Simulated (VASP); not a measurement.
# NbC (Fm-3m) in VASP: elastic constants with PBEsol

Aim: the elastic constants of NbC with PBEsol.

All numbers are computed with VASP 6.6.1; they aren't measurements. Logs are shortened: lines on timing, memory, paths and dates and some standing lists are left out, and cuts for length are marked.

**1. The cell of the first run**

It takes space group Fm-3m (No. 225, cubic). Conventional cell: a = 4.407 Å, b = 4.407 Å, c = 4.407 Å, α = 90.00°, β = 90.00°, γ = 90.00°. Nb (site symmetry m-3m) has 6 C at 2.20 Å within 2.9 Å. C (site symmetry m-3m) has 6 Nb at 2.20 Å within 2.9 Å.

**2. Elastic constants, PBEsol**

Contents of INCAR:

```
SYSTEM = NbC
ALGO = Normal
EDIFF = 1E-8
ENCUT = 600
GGA = PS
GGA_COMPAT = .False.
IBRION = 6
ISIF = 3
ISMEAR = -1
LASPH = .True.
LCHARG = .False.
LREAL = .False.
LWAVE = .False.
NBANDS = 16
NELM = 120
NFREE = 2
NSW = 1
POTIM = 0.015
PREC = Accurate
SIGMA = 0.05
```

Contents of KPOINTS:

```
k-points
0
Gamma
  18 18 18
  0 0 0
```

Contents of POSCAR:

```
NbC
1.0
    0.0000000000      2.2032885020      2.2032885020
    2.2032885020      0.0000000000      2.2032885020
    2.2032885020      2.2032885020      0.0000000000
Nb C
1 1
Direct
    0.0000000000      0.0000000000      0.0000000000
    0.5000000000      0.5000000000      0.5000000000
```

Potentials or basis: VASP PAW PBE potentials, release 64 (Nb_sv, C).

Run with:

```console
$ cat potpaw_PBE.64/Nb_sv/POTCAR potpaw_PBE.64/C/POTCAR > POTCAR
$ mpirun -np 1 vasp_std > vasp.out
```

OUTCAR:

```text
SYSTEM = NbC
   EDIFF = 1E-8
   ENCUT = 600
   GGA = PS
   IBRION = 6
   ISIF = 3
   ISMEAR = -1
   LASPH = .True.
   LREAL = .False.
   NELM = 120
   NFREE = 2
   NSW = 1
   POTIM = 0.015
   PREC = Accurate

 ion  position               nearest neighbor table
   1  0.000  0.000  0.000-   2 2.20   2 2.20   2 2.20   2 2.20   2 2.20   2 2.20
   2  0.500  0.500  0.500-   1 2.20   1 2.20   1 2.20   1 2.20   1 2.20   1 2.20

  LATTYP: Found a face centered cubic cell.
 ALAT       =     4.4065770040

  Lattice vectors:

 A1 = (   0.0000000000,   2.2032885020,   2.2032885020)
 A2 = (   2.2032885020,   0.0000000000,   2.2032885020)
 A3 = (   2.2032885020,   2.2032885020,   0.0000000000)

Analysis of symmetry for initial positions (statically):
=====================================================================
 Subroutine PRICEL returns:
 Original cell was already a primitive cell.

 Routine SETGRP: Setting up the symmetry group for a
 face centered cubic supercell.

 Subroutine GETGRP returns: Found 48 space group operations
 (whereof 48 operations were pure point group operations)
 out of a pool of 48 trial point group operations.

The static configuration has the point symmetry O_h .

Analysis of symmetry for dynamics (positions and initial velocities):
=====================================================================
 Subroutine PRICEL returns:
 Original cell was already a primitive cell.

 Routine SETGRP: Setting up the symmetry group for a
 face centered cubic supercell.

 Subroutine GETGRP returns: Found 48 space group operations
 (whereof 48 operations were pure point group operations)
 out of a pool of 48 trial point group operations.

The dynamic configuration has the point symmetry O_h .

 Subroutine INISYM returns: Found 48 space group operations
 (whereof 48 operations are pure point group operations),
 and found     1 'primitive' translations

----------------------------------------------------------------------------------------

                                     Primitive cell

  volume of cell :      21.3916

  direct lattice vectors                    reciprocal lattice vectors
     0.000000000  2.203288502  2.203288502    -0.226933513  0.226933513  0.226933513
     2.203288502  0.000000000  2.203288502     0.226933513 -0.226933513  0.226933513
     2.203288502  2.203288502  0.000000000     0.226933513  0.226933513 -0.226933513

  length of vectors
     3.115920481  3.115920481  3.115920481     0.393060375  0.393060375  0.393060375

  position of ions in fractional coordinates (direct lattice)
     0.000000000  0.000000000  0.000000000
     0.500000000  0.500000000  0.500000000

  ion indices of the primitive-cell ions
   primitive index   ion index
                 1           1
                 2           2

----------------------------------------------------------------------------------------

 KPOINTS: k-points

Automatic generation of k-mesh.
 Grid dimensions read from file:
 generate k-points for:   18   18   18

 Generating k-lattice:

  Cartesian coordinates                     Fractional coordinates (reciprocal lattice)
    -0.012607417  0.012607417  0.012607417     0.055555556  0.000000000  0.000000000
     0.012607417 -0.012607417  0.012607417     0.000000000  0.055555556  0.000000000
     0.012607417  0.012607417 -0.012607417     0.000000000  0.000000000  0.055555556

  Length of vectors
     0.021836687  0.021836687  0.021836687

  Shift w.r.t. Gamma in fractional coordinates (k-lattice)
     0.000000000  0.000000000  0.000000000

 Subroutine IBZKPT returns following result:
 ===========================================

 Found    195 irreducible k-points:

 Following reciprocal coordinates:
            Coordinates               Weight
  0.000000  0.000000  0.000000      1.000000
  0.055556  0.000000  0.000000      8.000000
[... 49 lines left out ...]
   POTIM  = 0.0150    time-step for ionic-motion
   TEBEG  =    0.0;   TEEND  =   0.0 temperature during run
   PSTRESS=    0.0 pullay stress
   NELECT =      17.0000    total number of electrons
   NUPDOWN=      -1.0000    fix difference up-down
   EMIN   =  10.00;   EMAX   =-10.00  energy-range for DOS
   EFERMI =   0.00;   METHOD = LEGACY
   ISMEAR =    -1;   SIGMA  =   0.05  broadening in eV -4-tet -1-fermi 0-gaus
   EFERMI_NEDOS =   21; number of points for ismear=-14 and -15
   IALGO  =     38    algorithm
   IMIX   =      4    mixing-type and parameters
     AMIX     =   0.40;   BMIX     =  1.00
     AMIX_MAG =   1.60;   BMIX_MAG =  1.00
  volume/ion in A,a.u.               =      10.70        72.18
  Fermi-wavevector in a.u.,A,eV,Ry     =   1.516386  2.865554 31.285598  2.299427
  Thomas-Fermi vector in A             =   2.625783
   LORBIT       =      0    0 simple, 1 ext, 2 COOP (PROOUT), +10 PAW based schemes
   GGA     = PS    functional components
   LHFCALC =     F    Hartree Fock is set to
   AEXX    =    0.0000 exact exchange contribution
   IVDW    =     0    specifies the selected vdW correction
   LEPSILON=     F    determine dielectric tensor
   LRPA    =     F    only Hartree local field effects (RPA)
 finite differences with symmetry
 non-spin polarized calculation
  energy-cutoff  :      600.00
  volume of cell :       21.39
 maximum number of plane-waves:       725
 NGX is ok and might be reduce to    28
   NGX = 13   NGY = 13   NGZ = 13

--------------------------------------- Ionic step        1  -------------------------------------------

 number of electron      17.0000000 magnetization

 Free energy of the ion-electron system (eV)
  ---------------------------------------------------
  ext. energy  EPLUGINS =         0.00000000
  ---------------------------------------------------
  free energy    TOTEN  =       -21.84237543 eV

  energy without entropy =      -21.83577371  energy(sigma->0) =      -21.83907457

------------------------ aborting loop because EDIFF is reached ----------------------------------------

  FORCE on cell =-STRESS in cart. coord.  units (eV):
  Direction    XX          YY          ZZ          XY          YZ          ZX
  --------------------------------------------------------------------------------------
  -------------------------------------------------------------------------------------
  Total        1.2653779      1.2653779      1.2653779     -0.0000000     -0.0000000      0.0000000
  in kB       94.7734555     94.7734555     94.7734555     -0.0000000     -0.0000000      0.0000000
  external PRESSURE =      94.7734555 kB  Pullay stress =       0.0000000 kB
[... 89 lines left out ...]
  FREE ENERGIE OF THE ION-ELECTRON SYSTEM (eV)
  ---------------------------------------------------
  free  energy   TOTEN  =       -21.8109576415 eV

  energy  without entropy=      -21.8047181164  energy(sigma->0) =      -21.80783788

[... ionic steps 4 to 14 ...]

--------------------------------------- Ionic step       15  -------------------------------------------

 number of electron      17.0000000 magnetization

------------------------ aborting loop because EDIFF is reached ----------------------------------------
[... 67 lines left out ...]
--------------------------------------- Ionic step       17  -------------------------------------------

 number of electron      17.0000000 magnetization

 Free energy of the ion-electron system (eV)
  ---------------------------------------------------
  ext. energy  EPLUGINS =         0.00000000
  ---------------------------------------------------
  free energy    TOTEN  =       -21.84093412 eV

  energy without entropy =      -21.83432510  energy(sigma->0) =      -21.83762961

 E-fermi :  13.1105     XC(G=0): -13.4504

 val. band max:       13.0996803889   @ k =  -0.4444   0.2778   0.0000
 cond. band min:      13.1509250777   @ k =   0.4444   0.1667   0.0000
 fundamental gap:      0.0512446887
 Fermi energy:        13.1105137731

 k-point     1 :       0.0000    0.0000    0.0000
  band No.  band energies     occupation
      1     -42.4620      2.00000
      2     -18.1633      2.00000
      3     -18.1629      2.00000
      4     -18.1629      2.00000
      5      -0.5575      2.00000
      6      11.6801      2.00000
[... 433 lines left out ...]
      3     -18.2437      2.00000
      4     -18.1950      2.00000
      5       0.9134      2.00000
      6       8.3054      2.00000
[... 8 lines left out ...]
     15      25.8775      0.00000
     16      30.0163      0.00000

 [... further k-points ...]

------------------------ aborting loop because EDIFF is reached ----------------------------------------

  FORCE on cell =-STRESS in cart. coord.  units (eV):
  Direction    XX          YY          ZZ          XY          YZ          ZX
  --------------------------------------------------------------------------------------
  -------------------------------------------------------------------------------------
  Total        1.2789293      1.2649256      1.2649256      0.0000000      0.0000000      0.0000000
  in kB       95.7884251     94.7395839     94.7395839      0.0000000      0.0000000      0.0000000
  external PRESSURE =      95.0891976 kB  Pullay stress =       0.0000000 kB
[... 17 lines left out ...]
  FREE ENERGIE OF THE ION-ELECTRON SYSTEM (eV)
  ---------------------------------------------------
  free  energy   TOTEN  =       -21.8409341248 eV

  energy  without entropy=      -21.8343251000  energy(sigma->0) =      -21.83762961

 INTERNAL STRAIN TENSORS FROM STRAINED CELLS
 ============================================

 INTERNAL STRAIN TENSOR FOR ION    1 for displacements in x,y,z  (eV/Angst):
          X           Y           Z          XY          YZ          ZX
  --------------------------------------------------------------------------------
  x     0.00000    -0.00000     0.00000     0.00000    -0.00000    -0.00000
  y     0.00000     0.00000    -0.00000     0.00000    -0.00000     0.00000
  z    -0.00000     0.00000    -0.00000    -0.00000    -0.00000     0.00000

 INTERNAL STRAIN TENSORS FROM DISPLACED ATOMS
 ============================================

 INTERNAL STRAIN TENSOR FOR ION    1 for displacements in x,y,z  (eV/Angst):
          X           Y           Z          XY          YZ          ZX
  --------------------------------------------------------------------------------
  x     0.00000     0.00000     0.00000     0.00000     0.00000     0.00000
  y     0.00000     0.00000     0.00000     0.00000     0.00000     0.00000
  z     0.00000     0.00000     0.00000     0.00000     0.00000     0.00000

 INTERNAL STRAIN TENSOR FOR ION    2 for displacements in x,y,z  (eV/Angst):
          X           Y           Z          XY          YZ          ZX
  --------------------------------------------------------------------------------
  x     0.00000     0.00000     0.00000     0.00000     0.00000     0.00000
  y     0.00000     0.00000     0.00000     0.00000     0.00000     0.00000
  z     0.00000     0.00000     0.00000     0.00000     0.00000     0.00000

 Eigenvectors and eigenvalues of the dynamical matrix
 ----------------------------------------------------

   1 f  =   17.145581 THz   107.728865 2PiTHz  571.915034 cm-1    70.908395 meV
             X         Y         Z           dx          dy          dz
      0.000000  0.000000  0.000000    -0.321636   -0.105173   -0.000000
      2.203289  2.203289  2.203289     0.894402    0.292464   -0.000000
[... 21 lines left out ...]
   6 f/i=    0.000922 THz     0.005796 2PiTHz    0.030770 cm-1     0.003815 meV
             X         Y         Z           dx          dy          dz
      0.000000  0.000000  0.000000     0.468611   -0.800885   -0.156448
      2.203289  2.203289  2.203289     0.168517   -0.288006   -0.056260

--------------------------------------------------------------------------------------------------------

 ELASTIC MODULI CONTR FROM IONIC RELAXATION (kBar)
 Direction    XX          YY          ZZ          XY          YZ          ZX
 --------------------------------------------------------------------------------
 XX           0.0000      0.0000      0.0000      0.0000      0.0000      0.0000
 YY           0.0000      0.0000      0.0000      0.0000      0.0000      0.0000
 ZZ           0.0000      0.0000      0.0000      0.0000      0.0000      0.0000
 XY           0.0000      0.0000      0.0000      0.0000      0.0000      0.0000
 YZ           0.0000      0.0000      0.0000      0.0000      0.0000      0.0000
 ZX           0.0000      0.0000      0.0000      0.0000      0.0000      0.0000
 --------------------------------------------------------------------------------

 TOTAL ELASTIC MODULI (kBar)
 Direction    XX          YY          ZZ          XY          YZ          ZX
 --------------------------------------------------------------------------------
 XX        7803.9640   1348.3664   1348.3664     -0.0000      0.0000     -0.0000
 YY        1348.3664   7803.9640   1348.3664     -0.0000     -0.0000      0.0000
 ZZ        1348.3664   1348.3664   7803.9640      0.0000      0.0000      0.0000
 XY          -0.0000     -0.0000      0.0000   1756.6190      0.0000     -0.0000
 YZ           0.0000     -0.0000      0.0000      0.0000   1756.6190      0.0000
 ZX          -0.0000      0.0000      0.0000     -0.0000      0.0000   1756.6190
 --------------------------------------------------------------------------------
```

Wall time 57 min (1 thread of AMD EPYC 9R45 (Zen 5), shared host); peak memory 1 GiB.

Results:

| Item | Value |
| --- | --- |
| Elastic constants C11, C12, C44 | 790, 144, 176 GPa |
| Voigt bulk modulus | 360 GPa |
| Highest phonon frequency at Γ | 572 cm⁻¹ |

Phonon frequencies in cm⁻¹ (negative: imaginary):
```
              q point        frequencies
(0.000, 0.000, 0.000)  0 0 0 572 572 572
```

Elastic tensor in Voigt notation (GPa, in the Cartesian axes of the cell as first typed):
```
790 144 144   0   0   0
144 790 144   0   0   0
144 144 790   0   0   0
  0   0   0 176   0   0
  0   0   0   0 176   0
  0   0   0   0   0 176
```

Clamped-ion elastic tensor (GPa):
```
790 144 144   0   0   0
144 790 144   0   0   0
144 144 790   0   0   0
  0   0   0 176   0   0
  0   0   0   0 176   0
  0   0   0   0   0 176
```

On the elastic constants: the cell is under a pressure of 9.5 GPa, the mean of the first three numbers on the first "in kB" line of OUTCAR. By the convention of its IBRION = 6 tables, VASP leaves the pressure out of the nine constants of the upper-left block (C11, C12, …, C33). The slopes of stress against strain, which give the moduli and decide stability, include it. So 9.5 GPa was added to those nine, and the others, such as C44, are unchanged. That makes C11 790 GPa in place of 780, and the Voigt bulk modulus 360 GPa in place of 350. The table in the OUTCAR excerpt is as VASP printed it.

Caveat: the cell is under stress, which shifts elastic constants; the PAW data sets were made with another functional, which shifts forces and pressure a little.
